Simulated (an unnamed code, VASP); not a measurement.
One calculation of GaN, two programs

File POSCAR:

```
GaN
1.0
    3.3712737215      0.0000000000      0.0000000000
   -1.6856368608      2.9196086859      0.0000000000
    0.0000000000      0.0000000000      5.0401628547
Ga N
2 2
Direct
    0.3333333333      0.6666666667     -0.0070312451
    0.6666666667      0.3333333333      0.4929687549
    0.3333333333      0.6666666667      0.3820312451
    0.6666666667      0.3333333333      0.8820312451
```

INCAR.step1

```
ALGO = Normal
EDIFF = 1E-5
ENCUT = 520
GGA = PE
ISIF = 2
ISMEAR = 0
KPAR = 2
LASPH = T
LCHARG = F
LREAL = F
LWAVE = T
NBANDS = 26
NELM = 60
PREC = Accurate
SIGMA = 0.01
```

The input INCAR.step2:

```
ALGO = Normal
EDIFF = 1E-6
ENCUT = 520
GGA = PE
HFSCREEN = 0.2079
ISIF = 2
ISMEAR = 0
ISTART = 1
KPAR = 2
LASPH = T
LCHARG = F
LHFCALC = T
LREAL = F
LWAVE = F
NBANDS = 26
NELM = 60
PREC = Accurate
PRECFOCK = Normal
SIGMA = 0.01
```

Contents of KPOINTS:

```
k-points
0
Gamma
  6 6 4
```

Input for the unnamed code:

```yaml
crystal:
  lattice:
    - [3.3712737215, 0.0, 0.0]
    - [-1.6856368608, 2.9196086859, 0.0]
    - [0.0, 0.0, 5.0401628547]
  atoms:
    - { symbol: Ga, position: [0.3333333333, 0.6666666667, -0.0070312451] }
    - { symbol: Ga, position: [0.6666666667, 0.3333333333, 0.4929687549] }
    - { symbol: "N", position: [0.3333333333, 0.6666666667, 0.3820312451] }
    - { symbol: "N", position: [0.6666666667, 0.3333333333, 0.8820312451] }
kpoints:
  mp_grid: { grid: [6, 6, 4] }
  band_path:
    path:
      - [0.0, 0.0, 0.0]
      - [0.5, 0.0, 0.0]
      - [0.3333333333, 0.3333333333, 0.0]
      - [0.0, 0.0, 0.5]
      - [0.5, 0.0, 0.5]
      - [0.3333333333, 0.3333333333, 0.5]
    npoints: 1
hamiltonian:
  xc: hse06
scf:
  occupations: { method: fixed }
  n_extra_bands: 5
output:
  forces: true
  stress: true
  eigenvalues: true
```

Change from the starting cell: epitaxial_xy strain +5.9%.

Alike in both runs: task single point; functional HSE06; k mesh 6 × 6 × 4; no spin polarisation.

|  | VASP | unnamed code |
| --- | --- | --- |
| version | VASP 6.6.1 | unnamed code |
| potentials or method | VASP PAW PBE potentials, release 64 (Ga_d, N) | plane waves, PAW |
| plane-wave cutoff (eV) | 520 | 420 |
| occupations | gaussian, width 0.01 eV | fixed |
| valence electrons in the cell | 36 | 36 |

The unnamed code gave:

| Item | Value |
| --- | --- |
| gap on the k mesh at the Fermi level (eV) | 2.36 |
| pressure (GPa) | -14.2 |
| traceless stress, the component that is largest in VASP (GPa) | 13.76 |
| rms of the force components (eV/Å) | 0.006 |

Task: Estimate VASP's values.

Result: gap on the k mesh at the Fermi level (eV): 2.37; pressure (GPa): -14.0; traceless stress, the component that is largest in VASP (GPa): 13.81; rms of the force components (eV/Å): 0.000.

Atom by atom the forces differ by 0.005 eV/Å (rms over components). The unnamed code's warnings: stress exchange threshold loose, stress scf threshold loose.

How long it took:

- unnamed code: 39 s of wall time on 4 threads of an Arm Neoverse V1, started by `dft run input.yaml --threads 4 --pin off --max-ram 5529MiB --backend cpu --events-out ev --progress --plain --runs-dir out`.

Each run was timed once on a host shared with other jobs, which can slow it. A run may also have computed things that aren't shown. The unnamed code was a development build.
